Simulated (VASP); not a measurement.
# GaN: single point with PBE+D3(BJ)

GaN, a sheet with vacuum:

```xyz
2
Lattice="3.2065 0.0000 0.0000 -1.6033 2.7769 0.0000 0.0000 0.0000 23.8000" Properties=species:S:1:pos:R:3 pbc="T T T"
Ga    0.0000    1.8513    7.0000
N     1.6033    0.9256    7.0000
```

```yaml
Program: VASP 6.6.1
Task: single point
Functional: PBE
Dispersion: D3(BJ)
Potentials_or_basis: VASP PAW PBE potentials, release 64 (Ga_d, N)
Cutoff: 520 eV
k_mesh: 12 × 12 × 1
Occupations: gaussian, width 0.03 eV
Spin: no spin polarisation
Dipole_correction: yes
Further_INCAR_settings: ALGO = Normal; EDIFF = 1e-06; NBANDS = 16; NELMDL = -8
```

```
Band gap on the k mesh     : 2.19 eV (least direct gap 2.48 eV)
Dispersion energy per atom : -0.089 eV
```

Levels at points of the mesh, in eV from the valence-band top:
| k point | band 5 | band 6 | band 7 | band 8 | band 9 | band 10 | band 11 | band 12 | band 13 | band 14 |
| --- | --- | --- | --- | --- | --- | --- | --- | --- | --- | --- |
| (0.00, 0.00, 0.00) | -13.11 | -12.45 | -2.59 | -0.30 | -0.30 | 2.19 | 4.78 | 5.12 | 5.51 | 5.78 |
| (0.50, 0.00, 0.00) | -13.05 | -11.27 | -6.09 | -2.09 | -0.34 | 4.76 | 5.26 | 8.27 | 9.25 | 9.51 |

Wall time 2.4 min on 1 thread of AMD EPYC 7R13 Processor (Zen 3) (shared host), peak memory 0.28 GiB.
